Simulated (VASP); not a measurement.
# Sb in VASP: single point with PBE+D3(BJ)

Aim: the single point of Sb with PBE+D3(BJ).

Program: VASP 6.6.1. These are calculated values, not measurements. Logs are shortened: lines on timing, memory, paths and dates and some standing lists are left out, and cuts for length are marked.

### 1 The cell of the first run

The cell holds a slab with vacuum, 2 atoms: a = 4.100 Å, b = 4.100 Å, c = 23.250 Å, α = 90.00°, β = 90.00°, γ = 120.00°.

### 2 Single point, PBE+D3(BJ)

INCAR

```
  PREC = Accurate
  ENCUT = 400
  EDIFF = 1E-6
  ISMEAR = 0
  SIGMA = 0.04
  LREAL = False
  LASPH = True
  NELM = 120
  ALGO = Normal
  ISIF = 2
  LWAVE = False
  LCHARG = True
  LDIPOL = True
  IDIPOL = 3
  DIPOL = 0.5 0.5 0.647
  GGA = PE
  IVDW = 12
  LELF = True
  LVHAR = True
  LVACPOTAV = True
  NBANDS = 12
  GGA_COMPAT = False
  NELMDL = -8
```

KPOINTS

```
regular mesh
0
Gamma
  12 12 1
```

POSCAR

```
Sb
1.0
    4.0999468002      0.0000000000      0.0000000000
   -2.0499734001      3.5506580831      0.0000000000
    0.0000000000      0.0000000000     23.2500000000
Sb
2
Direct
    0.0000000000      0.0000000000      0.6114242808
    0.3333333333      0.6666666667      0.6817269076
```

Potentials or basis: VASP PAW PBE potentials, release 64 (Sb).

Command:

```
> cat potpaw_PBE.64/Sb/POTCAR > POTCAR
> mpirun -np 1 vasp_std > vasp.out
```

OUTCAR:

```text
PREC = Accurate
   ENCUT = 400
   EDIFF = 1E-6
   ISMEAR = 0
   LREAL = False
   LASPH = True
   NELM = 120
   ISIF = 2
   GGA = PE
   IVDW = 12
   NELMDL = -8
 IVDW          = 12

 ion  position               nearest neighbor table
   1  0.000  0.000  0.611-   2 2.88   2 2.88   2 2.88
   2  0.333  0.667  0.682-   1 2.88   1 2.88   1 2.88

  LATTYP: Found a hexagonal cell.
 ALAT       =     4.0999468002
 C/A-ratio  =     5.6708052892

  Lattice vectors:

 A1 = (   4.0999468002,   0.0000000000,   0.0000000000)
 A2 = (  -2.0499734001,   3.5506580831,   0.0000000000)
 A3 = (   0.0000000000,   0.0000000000,  23.2500000000)

Analysis of symmetry for initial positions (statically):
=====================================================================
 Subroutine PRICEL returns:
 Original cell was already a primitive cell.

 Routine SETGRP: Setting up the symmetry group for a
 hexagonal supercell.

 Subroutine GETGRP returns: Found 12 space group operations
 (whereof  6 operations were pure point group operations)
 out of a pool of 24 trial point group operations.

The static configuration has the point symmetry C_3v.
 The point group associated with its full space group is D_3d.

Analysis of symmetry for dynamics (positions and initial velocities):
=====================================================================
 Subroutine PRICEL returns:
 Original cell was already a primitive cell.

 Routine SETGRP: Setting up the symmetry group for a
 hexagonal supercell.

 Subroutine GETGRP returns: Found 12 space group operations
 (whereof  6 operations were pure point group operations)
 out of a pool of 24 trial point group operations.

The dynamic configuration has the point symmetry C_3v.
 The point group associated with its full space group is D_3d.

 Subroutine INISYM returns: Found 12 space group operations
 (whereof  6 operations are pure point group operations),
 and found     1 'primitive' translations

----------------------------------------------------------------------------------------

                                     Primitive cell

  volume of cell :     338.4621

  direct lattice vectors                    reciprocal lattice vectors
     4.099946800  0.000000000  0.000000000     0.243905604  0.140818966  0.000000000
    -2.049973400  3.550658083  0.000000000     0.000000000  0.281637932  0.000000000
     0.000000000  0.000000000 23.250000000     0.000000000  0.000000000  0.043010753

  length of vectors
     4.099946800  4.099946800 23.250000000     0.281637932  0.281637932  0.043010753

[... 90 lines left out ...]
   EFERMI_NEDOS =   21; number of points for ismear=-14 and -15
   IALGO  =     38    algorithm
   IMIX   =      4    mixing-type and parameters
     AMIX     =   0.40;   BMIX     =  1.00
     AMIX_MAG =   1.60;   BMIX_MAG =  1.00
  volume/ion in A,a.u.               =     169.23      1142.03
  Fermi-wavevector in a.u.,A,eV,Ry     =   0.506102  0.956394  3.484987  0.256139
  Thomas-Fermi vector in A             =   1.516956
   LORBIT       =      0    0 simple, 1 ext, 2 COOP (PROOUT), +10 PAW based schemes
   GGA     = PE    functional components
   LHFCALC =     F    Hartree Fock is set to
   AEXX    =    0.0000 exact exchange contribution
   IVDW    =    12    specifies the selected vdW correction
   LEPSILON=     F    determine dielectric tensor
   LRPA    =     F    only Hartree local field effects (RPA)
 non-spin polarized calculation
 Gauss-broadening in eV      SIGMA  =   0.04
  energy-cutoff  :      400.00
  volume of cell :      338.46
 maximum number of plane-waves:      6195
 NGX is ok and might be reduce to    28

 dipolmoment           0.000000      0.000000      0.000000 electrons x Angstroem

 number of electron      10.0000000 magnetization

 dipolmoment           0.000000      0.000000     -0.000000 electrons x Angstroem

 Free energy of the ion-electron system (eV)
  ---------------------------------------------------
  ext. energy  EPLUGINS =         0.00000000
  ---------------------------------------------------
  free energy    TOTEN  =        -8.10460681 eV

  energy without entropy =       -8.10460681  energy(sigma->0) =       -8.10460681

 E-fermi :  -2.6317     XC(G=0):  -2.3288

 val. band max:       -2.8071929927   @ k =   0.0000   0.0000   0.0000
 cond. band min:      -1.5241177226   @ k =   0.3333   0.0000   0.0000
 fundamental gap:      1.2830752702
 Fermi energy:        -2.6317022955

 k-point     1 :       0.0000    0.0000    0.0000
  band No.  band energies     occupation
      1     -14.1549      2.00000
      2      -9.0920      2.00000
      3      -3.4040      2.00000
      4      -2.8072      2.00000
      5      -2.8072      2.00000
      6      -1.2119      0.00000
      7       0.0108      0.00000
      8       0.0108      0.00000
      9       1.4938      0.00000
     10       1.7430      0.00000
     11       2.3317      0.00000
     12       2.7275      0.00000
[... 256 lines left out ...]
 k-point    19 :       0.3333    0.3333    0.0000
  band No.  band energies     occupation
      1     -11.3093      2.00000
      2     -11.3093      2.00000
      3      -6.3744      2.00000
      4      -4.5979      2.00000
      5      -4.5979      2.00000
      6      -1.2964      0.00000
      7       0.8161      0.00000
      8       0.8161      0.00000
      9       3.8134      0.00000
     10       4.4978      0.00000
     11       4.4978      0.00000
     12       4.9582      0.00000

------------------------ aborting loop because EDIFF is reached ----------------------------------------

 Edisp (eV)   -0.46608

 E8    (eV) :    -0.2319

  FORCE on cell =-STRESS in cart. coord.  units (eV):
  Direction    XX          YY          ZZ          XY          YZ          ZX
  --------------------------------------------------------------------------------------
  -------------------------------------------------------------------------------------
  Total      -0.22788    -0.22788     0.20002     0.00000    -0.00000     0.00000
  in kB      -1.07871    -1.07871     0.94682     0.00000    -0.00000     0.00000
  external pressure =       -0.40 kB  Pullay stress =        0.00 kB

 VOLUME and BASIS-vectors are now :
 -----------------------------------------------------------------------------
  energy-cutoff  :      400.00
  volume of cell :      338.46
      direct lattice vectors                 reciprocal lattice vectors
     4.099946800  0.000000000  0.000000000     0.243905604  0.140818966  0.000000000
    -2.049973400  3.550658083  0.000000000     0.000000000  0.281637932  0.000000000
     0.000000000  0.000000000 23.250000000     0.000000000  0.000000000  0.043010753

 POSITION                                       TOTAL-FORCE (eV/Angst)
 -----------------------------------------------------------------------------------
      0.00000      0.00000     14.21561        -0.000000      0.000000     -0.126455
     -0.00000      2.36711     15.85015         0.000000     -0.000000      0.126455
 -----------------------------------------------------------------------------------
    total drift:                                0.000000     -0.000000     -0.000004

  FREE ENERGIE OF THE ION-ELECTRON SYSTEM (eV)
  ---------------------------------------------------
  free  energy   TOTEN  =        -8.5706870574 eV

  energy  without entropy=       -8.5706870574  energy(sigma->0) =       -8.57068706

 vacuum level on the upper side and lower side of the slab         2.040         2.040
```

OSZICAR:

```text
N       E                     dE             d eps       ncg     rms          rms(c)
DAV:   1     0.476658890259E+02    0.47666E+02   -0.22068E+03   456   0.413E+02
DAV:   2    -0.373947870175E+01   -0.51405E+02   -0.48299E+02   700   0.832E+01
DAV:   3    -0.806766537488E+01   -0.43282E+01   -0.43068E+01   648   0.287E+01
[... 13 lines left out ...]
DAV:  17    -0.810457311136E+01   -0.49651E-04   -0.15144E-06   604   0.459E-03    0.885E-04
DAV:  18    -0.810459900749E+01   -0.25896E-04   -0.87579E-07   544   0.265E-03    0.499E-04
DAV:  19    -0.810460447430E+01   -0.54668E-05   -0.85793E-08   596   0.869E-04    0.268E-04
DAV:  20    -0.810460645827E+01   -0.19840E-05   -0.37481E-08   472   0.511E-04    0.134E-04
DAV:  21    -0.810460681402E+01   -0.35575E-06   -0.38687E-09   440   0.188E-04
   1 F= -.85706871E+01 E0= -.85706871E+01  d E =-.137023E-11
```

stdout:

```text
POSCAR found type information on POSCAR Sb
 POSCAR found :  1 types and       2 ions
 scaLAPACK will be used
 LDA part: xc-table for (Slater+PW92), standard interpolation
 POSCAR, INCAR and KPOINTS ok, starting setup
 FFT: planning ... GRIDC
 FFT: planning ... GRID_SOFT
 FFT: planning ... GRID
 WAVECAR not read
 entering main loop
 -----------------------------------------------------------------------------
|                                                                             |
|           W    W    AA    RRRRR   N    N  II  N    N   GGGG   !!!           |
|           W    W   A  A   R    R  NN   N  II  NN   N  G    G  !!!           |
|           W    W  A    A  R    R  N N  N  II  N N  N  G       !!!           |
|           W WW W  AAAAAA  RRRRR   N  N N  II  N  N N  G  GGG   !            |
|           WW  WW  A    A  R   R   N   NN  II  N   NN  G    G                |
|           W    W  A    A  R    R  N    N  II  N    N   GGGG   !!!           |
|                                                                             |
|     Did not find any points to average over, which means that no vacuum     |
|     field-free region was found. Please increase the size of  your cell     |
|     in the dimension of the dipole correction to obtain accurate            |
|     workfunction values.                                                    |
|                                                                             |
 -----------------------------------------------------------------------------
```

It took 100 s on 1 thread of Intel Xeon 8481C, shared host; peak memory 0.33 GiB.

What came out:

| Quantity | Value |
| --- | --- |
| Free energy | -8.5707 eV |
| Largest force | 0.126 eV/Å |
| Band gap on the k mesh | 1.28 eV (least direct gap 1.60 eV) |
| Dispersion energy per atom | -0.233 eV |

Forces in eV/Å, atoms in the order of the input:
```
Sb   0.000  0.000 -0.126
Sb   0.000  0.000  0.126
```

Caveat: spin-orbit coupling is left out, which moves the levels of the heavy elements.
